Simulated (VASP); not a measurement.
# HoSiI4 (F-43m) in VASP: a series of runs

The runs below take HoSiI4 through single point, relaxation of cell and atoms, with PBE.

All numbers are computed with VASP 6.6.1; they aren't measurements. Logs are shortened: lines on timing, memory, paths and dates and some standing lists are left out, and cuts for length are marked.

**1. The cell of the first run**

Symmetry: F-43m, No. 216, cubic system. The conventional cell has a = 9.411 Å, b = 9.411 Å, c = 9.411 Å, α = 90.00°, β = 90.00°, γ = 90.00°. Ho (site symmetry -43m) has 12 I at 3.90 Å and 4 Si at 4.08 Å within 5.1 Å. Within 5.1 Å of Si (site symmetry -43m) lie 12 I at 3.90 Å and 4 Ho at 4.08 Å. Within 4.4 Å of I (site symmetry 3m) lie 6 I at 3.33 Å and 3 Ho at 3.90 Å and 3 Si at 3.90 Å.

The cell was built from a structure type or drawn by symmetry, and may not be a known phase.

**2. Single point, PBE**

The input, INCAR:

```
PREC     = Accurate       # precision mode
ENCUT    = 500            # plane-wave cutoff, eV
EDIFF    = 1E-6           # SCF threshold, eV
ISMEAR   = 0              # smearing method
SIGMA    = 0.2            # smearing width, eV
LREAL    = F              # projectors in reciprocal space
LASPH    = T              # aspherical terms in the spheres
NELM     = 200            # most SCF steps
ALGO     = Normal         # electronic algorithm
ISIF     = 2              # what is computed and relaxed
LWAVE    = F              # write WAVECAR
LCHARG   = F              # write CHGCAR
GGA      = PE             # functional
NBANDS   = 30             # bands
GGA_COMPAT= F            
LMAXMIX  = 6              # l up to which the mixer works
```

The input, KPOINTS:

```
regular mesh
0
Gamma
  3 3 3
```

The input, POSCAR:

```
HoSiI4
1.0
    0.0000000000      4.7056036700      4.7056036700
    4.7056036700      0.0000000000      4.7056036700
    4.7056036700      4.7056036700      0.0000000000
Ho Si I
1 1 4
Direct
    0.0000000000      0.0000000000      0.0000000000
    0.2500000000      0.2500000000      0.2500000000
    0.1250000000      0.6250000000      0.6250000000
    0.6250000000      0.6250000000      0.6250000000
    0.6250000000      0.1250000000      0.6250000000
    0.6250000000      0.6250000000      0.1250000000
```

Potentials or basis: VASP PAW PBE potentials, release 64 (Ho_3, Si, I), 4f in core.

Started as:

```bash
$ cat potpaw_PBE.64/Ho_3/POTCAR potpaw_PBE.64/Si/POTCAR potpaw_PBE.64/I/POTCAR > POTCAR
$ mpirun -np 1 vasp_std > vasp.out
```

OUTCAR:

```text
PREC = Accurate
   ENCUT = 500
   EDIFF = 1E-6
   ISMEAR = 0
   LREAL = F
   LASPH = T
   NELM = 200
   ISIF = 2
   GGA = PE

 ion  position               nearest neighbor table
   1  0.000  0.000  0.000-
   2  0.250  0.250  0.250-
   3  0.125  0.625  0.625-   4 3.33   6 3.33   5 3.33   4 3.33   5 3.33   6 3.33
   4  0.625  0.625  0.625-   3 3.33   5 3.33   6 3.33   6 3.33   5 3.33   3 3.33
   5  0.625  0.125  0.625-   4 3.33   6 3.33   3 3.33   4 3.33   6 3.33   3 3.33
   6  0.625  0.625  0.125-   4 3.33   3 3.33   4 3.33   5 3.33   5 3.33   3 3.33

  LATTYP: Found a face centered cubic cell.
 ALAT       =     9.4112073400

  Lattice vectors:

 A1 = (   0.0000000000,   4.7056036700,   4.7056036700)
 A2 = (   4.7056036700,   0.0000000000,   4.7056036700)
 A3 = (   4.7056036700,   4.7056036700,   0.0000000000)

Analysis of symmetry for initial positions (statically):
=====================================================================
 Subroutine PRICEL returns:
 Original cell was already a primitive cell.

 Routine SETGRP: Setting up the symmetry group for a
 face centered cubic supercell.

 Subroutine GETGRP returns: Found 24 space group operations
 (whereof 24 operations were pure point group operations)
 out of a pool of 48 trial point group operations.

The static configuration has the point symmetry T_d .

Analysis of symmetry for dynamics (positions and initial velocities):
=====================================================================
 Subroutine PRICEL returns:
 Original cell was already a primitive cell.

 Routine SETGRP: Setting up the symmetry group for a
 face centered cubic supercell.

 Subroutine GETGRP returns: Found 24 space group operations
 (whereof 24 operations were pure point group operations)
 out of a pool of 48 trial point group operations.

The dynamic configuration has the point symmetry T_d .

 Subroutine INISYM returns: Found 24 space group operations
 (whereof 24 operations are pure point group operations),
 and found     1 'primitive' translations

----------------------------------------------------------------------------------------

                                     Primitive cell

  volume of cell :     208.3896

  direct lattice vectors                    reciprocal lattice vectors
     0.000000000  4.705603670  4.705603670    -0.106256293  0.106256293  0.106256293
     4.705603670  0.000000000  4.705603670     0.106256293 -0.106256293  0.106256293
     4.705603670  4.705603670  0.000000000     0.106256293  0.106256293 -0.106256293

  length of vectors
     6.654728529  6.654728529  6.654728529     0.184041297  0.184041297  0.184041297

  position of ions in fractional coordinates (direct lattice)
     0.000000000  0.000000000  0.000000000
     0.250000000  0.250000000  0.250000000
     0.125000000  0.625000000  0.625000000
     0.625000000  0.625000000  0.625000000
     0.625000000  0.125000000  0.625000000
     0.625000000  0.625000000  0.125000000

  ion indices of the primitive-cell ions
   primitive index   ion index
                 1           1
                 2           2
                 3           3
                 4           4
                 5           5
                 6           6

----------------------------------------------------------------------------------------

 KPOINTS: regular mesh

Automatic generation of k-mesh.
 Grid dimensions read from file:
 generate k-points for:    3    3    3

 Generating k-lattice:

  Cartesian coordinates                     Fractional coordinates (reciprocal lattice)
    -0.035418764  0.035418764  0.035418764     0.333333333  0.000000000  0.000000000
     0.035418764 -0.035418764  0.035418764     0.000000000  0.333333333  0.000000000
     0.035418764  0.035418764 -0.035418764     0.000000000  0.000000000  0.333333333

  Length of vectors
     0.061347099  0.061347099  0.061347099

  Shift w.r.t. Gamma in fractional coordinates (k-lattice)
     0.000000000  0.000000000  0.000000000

 Subroutine IBZKPT returns following result:
 ===========================================

 Found      4 irreducible k-points:

 Following reciprocal coordinates:
            Coordinates               Weight
  0.000000  0.000000  0.000000      1.000000
  0.333333  0.000000  0.000000      8.000000
  0.333333  0.333333  0.000000      6.000000
 -0.333333  0.333333  0.000000     12.000000
   k-points           NKPTS =      4   k-points in BZ     NKDIM =      4   number of bands    NBANDS=     30
   number of dos      NEDOS =    301   number of ions     NIONS =      6
   total plane-waves  NPLWV = 125000
   dimension x,y,z NGX =    50 NGY =   50 NGZ =   50
   dimension x,y,z NGXF=   100 NGYF=  100 NGZF=  100
   ions per type =               1   1   4
   NGX,Y,Z   is equivalent  to a cutoff of  12.49, 12.49, 12.49 a.u.
   NGXF,Y,Z  is equivalent  to a cutoff of  24.98, 24.98, 24.98 a.u.
 SYSTEM =  unknown system
   PREC   = accura    normal or accurate (medium, high low for compatibility)
   ISTART =      0    job   : 0-new  1-cont  2-samecut
   ICHARG =      2    charge: 1-file 2-atom 10-const
   ISPIN  =      1    spin polarized calculation?
   LNONCOLLINEAR =      F non collinear calculations
   LSORBIT =      F    spin-orbit coupling
   LASPH  =      T    aspherical Exc in radial PAW
   ENCUT  =  500.0 eV  36.75 Ry    6.06 a.u.  12.13 12.13 12.13*2*pi/ulx,y,z
   NELM   =    200;   NELMIN=  2; NELMDL= -5     # of ELM steps
   EDIFF  = 0.1E-05   stopping-criterion for ELM
   LREAL  =      F    real-space projection
   EDIFFG = 0.1E-04   stopping-criterion for IOM
   NSW    =      0    number of steps for IOM
   IBRION =     -1    ionic relax: 0-MD 1-quasi-New 2-CG
   NFREE  =      0    steps in history (QN), initial steepest desc. (CG)
   ISIF   =      2    stress and relaxation
   ISYM   =      2    0-nonsym 1-usesym 2-fastsym
   POTIM  = 0.5000    time-step for ionic-motion
   TEBEG  =    0.0;   TEEND  =   0.0 temperature during run
   PSTRESS=    0.0 pullay stress
   NELECT =      41.0000    total number of electrons
   NUPDOWN=      -1.0000    fix difference up-down
   EMIN   =  10.00;   EMAX   =-10.00  energy-range for DOS
   EFERMI =   0.00;   METHOD = LEGACY
   ISMEAR =     0;   SIGMA  =   0.20  broadening in eV -4-tet -1-fermi 0-gaus
   EFERMI_NEDOS =   21; number of points for ismear=-14 and -15
   IALGO  =     38    algorithm
   IMIX   =      4    mixing-type and parameters
     AMIX     =   0.40;   BMIX     =  1.00
     AMIX_MAG =   1.60;   BMIX_MAG =  1.00
  volume/ion in A,a.u.               =      34.73       234.38
  Fermi-wavevector in a.u.,A,eV,Ry     =   0.952162  1.799325 12.335207  0.906612
  Thomas-Fermi vector in A             =   2.080699
   LORBIT       =      0    0 simple, 1 ext, 2 COOP (PROOUT), +10 PAW based schemes
   GGA     = PE    functional components
   LHFCALC =     F    Hartree Fock is set to
   AEXX    =    0.0000 exact exchange contribution
   IVDW    =     0    specifies the selected vdW correction
   LEPSILON=     F    determine dielectric tensor
   LRPA    =     F    only Hartree local field effects (RPA)
 non-spin polarized calculation
 Gauss-broadening in eV      SIGMA  =   0.20
  energy-cutoff  :      500.00
  volume of cell :      208.39
 maximum number of plane-waves:      5303
 NGX is ok and might be reduce to    50
   NGX = 25   NGY = 25   NGZ = 25

 number of electron      40.9999995 magnetization

 Free energy of the ion-electron system (eV)
  ---------------------------------------------------
  ext. energy  EPLUGINS =         0.00000000
  ---------------------------------------------------
  free energy    TOTEN  =       -11.60033964 eV

  energy without entropy =      -11.36769625  energy(sigma->0) =      -11.48401794

 E-fermi :   4.8317     XC(G=0):  -8.9572

 val. band max:        4.7882112492   @ k =  -0.3333   0.3333   0.0000
 cond. band min:       4.8446010763   @ k =   0.3333   0.0000   0.0000
 fundamental gap:      0.0563898271
 Fermi energy:         4.8317181468

 k-point     1 :       0.0000    0.0000    0.0000
  band No.  band energies     occupation
      1     -21.6811      2.00000
      2     -21.6811      2.00000
      3     -21.6811      2.00000
      4      -9.7249      2.00000
      5      -7.6434      2.00000
      6      -7.6434      2.00000
[... 22 lines left out ...]
     29       6.5468      0.00000
     30       9.5368      0.00000

 k-point     2 :       0.3333    0.0000    0.0000
  band No.  band energies     occupation
      1     -21.6813      2.00000
      2     -21.6811      2.00000
      3     -21.6811      2.00000
      4      -9.4546      2.00000
      5      -8.1679      2.00000
      6      -7.6652      2.00000
[... 22 lines left out ...]
     29       6.7811      0.00000
     30       8.4881      0.00000

 k-point     3 :       0.3333    0.3333    0.0000
  band No.  band energies     occupation
      1     -21.6813      2.00000
      2     -21.6811      2.00000
      3     -21.6811      2.00000
      4      -9.3271      2.00000
      5      -8.3411      2.00000
      6      -7.6872      2.00000
[... 22 lines left out ...]
     29       6.8133      0.00000
     30       8.9429      0.00000

 k-point     4 :      -0.3333    0.3333    0.0000
  band No.  band energies     occupation
      1     -21.6813      2.00000
      2     -21.6812      2.00000
      3     -21.6811      2.00000
      4      -9.1018      2.00000
      5      -8.6302      2.00000
      6      -7.7150      2.00000
[... 22 lines left out ...]
     29       6.7428      0.00000
     30       8.9919      0.00000

------------------------ aborting loop because EDIFF is reached ----------------------------------------

  FORCE on cell =-STRESS in cart. coord.  units (eV):
  Direction    XX          YY          ZZ          XY          YZ          ZX
  --------------------------------------------------------------------------------------
  -------------------------------------------------------------------------------------
  Total        0.1826192      0.1826192      0.1826192     -0.0000000     -0.0000000      0.0000000
  in kB        1.4040450      1.4040450      1.4040450     -0.0000000     -0.0000000      0.0000000
  external PRESSURE =       1.4040450 kB  Pullay stress =       0.0000000 kB

 VOLUME and BASIS-vectors are now :
 -----------------------------------------------------------------------------
  energy-cutoff  :      500.00
  volume of cell :      208.39
      direct lattice vectors                 reciprocal lattice vectors
     0.000000000  4.705603670  4.705603670    -0.106256293  0.106256293  0.106256293
     4.705603670  0.000000000  4.705603670     0.106256293 -0.106256293  0.106256293
     4.705603670  4.705603670  0.000000000     0.106256293  0.106256293 -0.106256293

 POSITION                                       TOTAL-FORCE (eV/Angst)
 -----------------------------------------------------------------------------------
      0.00000      0.00000      0.00000         0.000000      0.000000      0.000000
      2.35280      2.35280      2.35280         0.000000      0.000000      0.000000
      5.88200      3.52920      3.52920         0.019885     -0.019885     -0.019885
      5.88200      5.88200      5.88200         0.019885      0.019885      0.019885
      3.52920      5.88200      3.52920        -0.019885      0.019885     -0.019885
      3.52920      3.52920      5.88200        -0.019885     -0.019885      0.019885
 -----------------------------------------------------------------------------------
    total drift:                               -0.000000     -0.000000     -0.000000

  FREE ENERGIE OF THE ION-ELECTRON SYSTEM (eV)
  ---------------------------------------------------
  free  energy   TOTEN  =       -11.6003396373 eV

  energy  without entropy=      -11.3676962483  energy(sigma->0) =      -11.48401794
```

Run time: 34 s. Hardware: 1 thread of Intel Xeon 6975P-C (Granite Rapids), shared host; peak memory 0.35 GiB.

Results:

```
Free energy            : -11.6003 eV
Pressure               : 0.1 GPa
Band gap on the k mesh : zero (an odd number of electrons rules out a gap without spin polarisation)
```

Levels at points of the mesh, in eV from the Fermi level:
```csv
k point,band 17,band 18,band 19,band 20,band 21,band 22,band 23,band 24,band 25,band 26
"(0.00, 0.00, 0.00)",-0.52,-0.50,-0.50,-0.50,-0.14,0.46,0.46,0.46,1.59,1.59
```

Caveat: the k points lie up to 0.39 Å⁻¹ apart, too coarse for converged energies and pressures of a metal; spin-orbit coupling is left out, which moves the levels of the heavy elements; the 4f electrons are frozen in the core, so they carry no moment and show no levels; an odd number of electrons without spin polarisation forces a metal; a magnetic or distorted state may lie lower; the run has no spin polarisation.

(Part 1 of 3 ends here.)
